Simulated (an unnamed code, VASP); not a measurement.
Two plane-wave programs on AlCu3

The input INCAR:

```
SYSTEM = AlCu3
PREC     = Accurate       ! precision mode
ENCUT    = 600            ! plane-wave cutoff, eV
EDIFF    = 1E-7           ! SCF threshold, eV
ISMEAR   = 0              ! smearing method
SIGMA    = 0.1            ! smearing width, eV
LREAL    = .False.        ! projectors in reciprocal space
LASPH    = .True.         ! aspherical terms in the spheres
NELM     = 100            ! most SCF steps
ALGO     = Fast           ! electronic algorithm
ISIF     = 3              ! what is computed and relaxed
LWAVE    = .False.        ! write WAVECAR
LCHARG   = .False.        ! write CHGCAR
GGA      = PE             ! functional
IBRION   = 2              ! ionic algorithm
NSW      = 100            ! ionic steps
EDIFFG   = -0.01          ! ionic threshold
```

Contents of KPOINTS:

```
Automatic mesh
0
Gamma
  18 12 10
  0 0 0
```

POSCAR

```
AlCu3
1.0
    2.6761974710      0.0000000000      0.0000000000
    0.0000000000      3.6650061454      0.0000000000
    0.0000000000      0.0000000000      5.1494763625
Al Cu
1 3
Direct
    0.5000000000      0.5000000000      0.0000000000
    0.0000000000      0.0000000000      0.7463736070
    0.0000000000      0.0000000000      0.2536263930
    0.5000000000      0.5000000000      0.5000000000
```

Input for the unnamed code:

```yaml
crystal:
  lattice:
    - [2.676197471, 0.0, 0.0]
    - [0.0, 3.6650061454, 0.0]
    - [0.0, 0.0, 5.1494763625]
  atoms:
    - { symbol: Al, position: [0.5, 0.5, 0.0] }
    - { symbol: Cu, position: [0.0, 0.0, 0.746373607] }
    - { symbol: Cu, position: [0.0, 0.0, 0.253626393] }
    - { symbol: Cu, position: [0.5, 0.5, 0.5] }
basis:
  ecutwfc: 420
kpoints:
  mp_grid: { grid: [18, 12, 10] }
hamiltonian:
  xc: pbe
scf:
  occupations: { method: gaussian, width: 0.1 }
output:
  forces: true
  stress: true
  eigenvalues: true
relax:
  adjacent_minimum: "off"
  f_tol: 0.01
  max_steps: 80
  cell: { stress_tol: 0.05 }
```

Alike in both runs: task relaxation of cell and atoms; functional PBE; k mesh 18 × 12 × 10; occupations gaussian, width 0.1 eV; no spin polarisation.

```csv
,VASP,unnamed code
version,VASP 6.6.1,unnamed code
potentials or method,"VASP PAW PBE potentials, release 64 (Al, Cu), cutoff 600 eV","scalar-relativistic, plane waves, PAW"
valence electrons in the cell,36,60
```

```csv
,VASP,unnamed code,unnamed code less VASP
"gap on the k mesh at the Fermi level, each at its own relaxed structure (eV)",none,none,-
relaxed volume (Å³/atom),12.65,12.61,-0.046
relaxed length of the cell vector where the two differ most in proportion (Å),2.752,2.749,-0.0039
```

A gap of «none» marks a metal or a gap that the smearing closes. VASP's potentials hold 36 valence electrons a cell and the unnamed code's 60, so a difference there can come from the potentials and not from the codes.

Cost of the runs:

- unnamed code: 153 s of wall time on 1 thread of an Intel Xeon 6975P-C (Granite Rapids), started by `dft run input.yaml --threads 1 --pin off --max-ram 2560MiB --backend cpu --events-out ev --progress --plain --runs-dir out`.

Each run was timed once on a shared host, so it is rough. The unnamed code's time covers its whole relaxation, of 7 steps. The unnamed code was a development build.
